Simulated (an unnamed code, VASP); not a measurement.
# Al3C in VASP and in the unnamed code

The input INCAR:

```
PREC = Accurate
ENCUT = 520
EDIFF = 1E-6
ISMEAR = 0
SIGMA = 0.1
LREAL = F
LASPH = T
NELM = 200
ALGO = Normal
ISIF = 2
LWAVE = F
LCHARG = F
ISPIN = 2
MAGMOM = 0 0 0 2
LORBIT = 11
LDIPOL = T
IDIPOL = 3
DIPOL = 0.5 0.5 0.330
GGA = PE
NBANDS = 18
GGA_COMPAT = F
NELMDL = -8
```

Contents of KPOINTS:

```
Automatic mesh
0
Gamma
  9 9 1
```

Contents of POSCAR:

```
Al3C
1.0
    2.8567582918      0.0000000000      0.0000000000
   -1.4283791459      2.4740252532      0.0000000000
    0.0000000000      0.0000000000     21.6013782090
Al C
3 1
Direct
    0.6666666667      0.3333333333      0.1851733700
    0.3333333333      0.6666666667      0.2916813796
    0.0000000000      0.0000000000      0.3981865474
    0.6666666667     -0.6666666667      0.4449428234
```

Input for the unnamed code:

```yaml
crystal:
  lattice:
    - [2.8567582918, 0.0, 0.0]
    - [-1.4283791459, 2.4740252532, 0.0]
    - [0.0, 0.0, 21.601378209]
  atoms:
    - { symbol: Al, position: [0.6666666667, 0.3333333333, 0.18517337] }
    - { symbol: Al, position: [0.3333333333, 0.6666666667, 0.2916813796] }
    - { symbol: Al, position: [0.0, 0.0, 0.3981865474] }
    - { symbol: C, position: [0.6666666667, -0.6666666667, 0.4449428234], spin: 2.0 }
basis:
  ecutwfc: 420
kpoints:
  mp_grid: { grid: [9, 9, 1] }
hamiltonian:
  xc: pbe
  pseudopotentials: { kind: paw, paw: { folder: soft_1 } }
scf:
  occupations: { method: gaussian, width: 0.1 }
output:
  forces: true
  eigenvalues: true
  populations: true
magnetization:
  spin_polarized: true
efield:
  axis: 3
  dipole_correction: true
  ramp_width: 0.04
```

Alike in both runs: task single point; functional PBE; k mesh 9 × 9 × 1; occupations gaussian, width 0.1 eV; collinear spin.

|  | VASP | unnamed code |
| --- | --- | --- |
| version | VASP 6.6.1 | unnamed code |
| potentials or method | VASP PAW PBE potentials, release 64 (Al, C) | scalar-relativistic, plane waves, PAW |
| plane-wave cutoff (eV) | 520 | 420 |
| valence electrons in the cell | 13 | 13 |

```tsv
	VASP	unnamed code	unnamed code less VASP
gap on the k mesh at the Fermi level (eV)	none	none	-
rms of the force components (eV/Å)	0.219	0.216	-0.0024
net moment per atom (μB)	0.00	0.00	0.000
```

Atom by atom the forces differ by 0.004 eV/Å (rms over components). A gap of «none» marks a metal or a gap that the smearing closes. The unnamed code's warnings: seeded moment not kept.

Run times:

|  | VASP | unnamed code |
| --- | --- | --- |
| wall time | not given | 16 s |
| run on | 1 core | 1 thread |
| processor | Intel Xeon 8259CL | Arm Neoverse V2 |
| launch command | `mpirun -np 1 vasp_std > vasp.out` | `dft run input.yaml --threads 1 --pin off --max-ram 3072MiB --backend cpu --events-out ev --progress --plain --runs-dir out` |

Each run was timed once on a host shared with other jobs, which can slow it. A run may also have computed things that aren't shown. The unnamed code was a development build. These times show the scale of the cost.
